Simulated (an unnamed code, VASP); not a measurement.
Two plane-wave programs on Ta

File INCAR:

```
PREC     = Accurate       # precision mode
ENCUT    = 600            # plane-wave cutoff, eV
EDIFF    = 1E-7           # SCF threshold, eV
ISMEAR   = 0              # smearing method
SIGMA    = 0.1            # smearing width, eV
LREAL    = F              # projectors in reciprocal space
LASPH    = T              # aspherical terms in the spheres
NELM     = 60             # most SCF steps
ALGO     = Fast           # electronic algorithm
ISIF     = 3              # what is computed and relaxed
LWAVE    = F              # write WAVECAR
LCHARG   = F              # write CHGCAR
GGA      = PE             # functional
IVDW     = 12             # dispersion correction
IBRION   = 2              # ionic algorithm
NSW      = 70             # ionic steps
EDIFFG   = -0.005         # ionic threshold
```

File KPOINTS:

```
Automatic mesh
0
Gamma
  8 8 8
```

The input POSCAR:

```
Ta
1.0
    5.3118330375      0.0000000000      0.0000000000
    0.0000000000      5.3118330375      0.0000000000
    0.0000000000      0.0000000000      5.3118330375
Ta
8
Direct
    0.0000000000      0.0000000000      0.0000000000
    0.5000000000      0.5000000000      0.5000000000
    0.2500000000      0.0000000000      0.5000000000
    0.7500000000      0.0000000000      0.5000000000
    0.5000000000      0.7500000000      0.0000000000
    0.5000000000      0.2500000000      0.0000000000
    0.0000000000      0.5000000000      0.7500000000
    0.0000000000      0.5000000000      0.2500000000
```

Input for the unnamed code:

```yaml
crystal:
  lattice:
    - [5.3118330375, 0.0, 0.0]
    - [0.0, 5.3118330375, 0.0]
    - [0.0, 0.0, 5.3118330375]
  atoms:
    - { symbol: Ta, position: [0.0, 0.0, 0.0] }
    - { symbol: Ta, position: [0.5, 0.5, 0.5] }
    - { symbol: Ta, position: [0.25, 0.0, 0.5] }
    - { symbol: Ta, position: [0.75, 0.0, 0.5] }
    - { symbol: Ta, position: [0.5, 0.75, 0.0] }
    - { symbol: Ta, position: [0.5, 0.25, 0.0] }
    - { symbol: Ta, position: [0.0, 0.5, 0.75] }
    - { symbol: Ta, position: [0.0, 0.5, 0.25] }
basis:
  ecutwfc: 420
kpoints:
  mp_grid: { grid: [8, 8, 8] }
hamiltonian:
  xc: pbe
  dispersion: d3bj
scf:
  occupations: { method: gaussian, width: 0.1 }
output:
  forces: true
  stress: true
  eigenvalues: true
relax:
  adjacent_minimum: "off"
  f_tol: 0.005
  max_steps: 50
  cell: { stress_tol: 0.05 }
```

Alike in both runs: task relaxation of cell and atoms; functional PBE; dispersion D3(BJ); k mesh 8 × 8 × 8; occupations gaussian, width 0.1 eV; no spin polarisation.

|  | VASP | unnamed code |
| --- | --- | --- |
| version | VASP 6.6.1 | unnamed code |
| potentials or method | VASP PAW PBE potentials, release 64 (Ta_pv) | scalar-relativistic, plane waves, PAW |
| plane-wave cutoff (eV) | 600 | 420 |
| valence electrons in the cell | 88 | 104 |

|  | VASP | unnamed code | unnamed code less VASP |
| --- | --- | --- | --- |
| gap on the k mesh at the Fermi level, each at its own relaxed structure (eV) | none | none | - |
| relaxed volume (Å³/atom) | 18.22 | 18.20 | -0.013 |
| relaxed length of the cell vector where the two differ most in proportion (Å) | 5.262 | 5.261 | -0.0013 |

A gap of «none» marks a metal or a gap that the smearing closes. VASP's potentials hold 88 valence electrons a cell and the unnamed code's 104, so a difference there can come from the potentials and not from the codes.

Neither program's run includes spin-orbit coupling.

Run times:

|  | unnamed code | VASP |
| --- | --- | --- |
| wall time | 55 s | not given |
| run on | 2 threads | 1 core |
| processor | Arm Neoverse V1 | Intel Xeon 6975P-C (Granite Rapids) |
| launch command | `dft run input.yaml --threads 2 --pin off --max-ram 5120MiB --backend cpu --events-out ev --progress --plain --runs-dir out` | `mpirun -np 1 vasp_std > vasp.out` |

Each run was timed once on a shared host, so it is rough. The unnamed code's time covers its whole relaxation, of 5 steps. The unnamed code was a development build. These times show the scale of the cost.
